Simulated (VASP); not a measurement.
Runs of VASP 6.6.1 on PbSe. The structure is that of space group I4/mmm (No. 139), or close to it. The cells are those of the table. 

```csv
cell,gap on the mesh (eV),pressure (GPa)
"a = 4.287, b = 4.287, c = 4.455 Å, angles 58.7, 58.7, 62.6°, 2 atoms",0.11,(b)
"a = 4.403, b = 4.403, c = 4.223 Å, angles 61.3, 61.3, 57.3°, 2 atoms",0.15,0.9
"a = 4.296, b = 4.296, c = 4.431 Å, angles 59.0, 59.0, 62.1°, 2 atoms",(a),0.6
"a = 4.389, b = 4.389, c = 4.246 Å, angles 61.1, 61.1, 57.9°, 2 atoms",(c),0.6
"a = 4.340, b = 4.340, c = 4.443 Å, angles 59.2, 59.2, 61.6°, 2 atoms",0.32,-0.8
```

Alike in all rows: task single point; level PBE+D3(BJ); potentials or basis VASP PAW PBE potentials, release 64 (Pb_d, Se); no spin polarisation; k mesh 10 × 10 × 10; cutoff (eV) 520; smearing gaussian 0.03 eV.

Question: Estimate the missing entries.

Answer: (a) 0.19; (b) 1.0; (c) 0.21.

Caveats: spin-orbit coupling is left out, which moves the levels of the heavy elements; the stress differs along the axes, from -3 to 9 GPa (at least some runs); the stress differs along the axes, from -5 to 4 GPa (at least some runs); the stress differs along the axes, from -2 to 7 GPa (at least some runs); the stress differs along the axes, from -4 to 3 GPa (at least some runs); the stress differs along the axes, from -3 to 3 GPa (at least some runs).

A k mesh can miss the band edges, and the runs leave out spin-orbit coupling on Pb, Se.

Cost: 5 timed runs behind this (PBE+D3(BJ) single point; inputs of 2 atoms) took 55 to 65 s of wall time each (median 57 s), on one MPI rank of Intel Xeon Platinum 8488C (Sapphire Rapids). Launch command: `mpirun -np 1 vasp_std > vasp.out`. The hosts were shared with other jobs, which can slow a run.
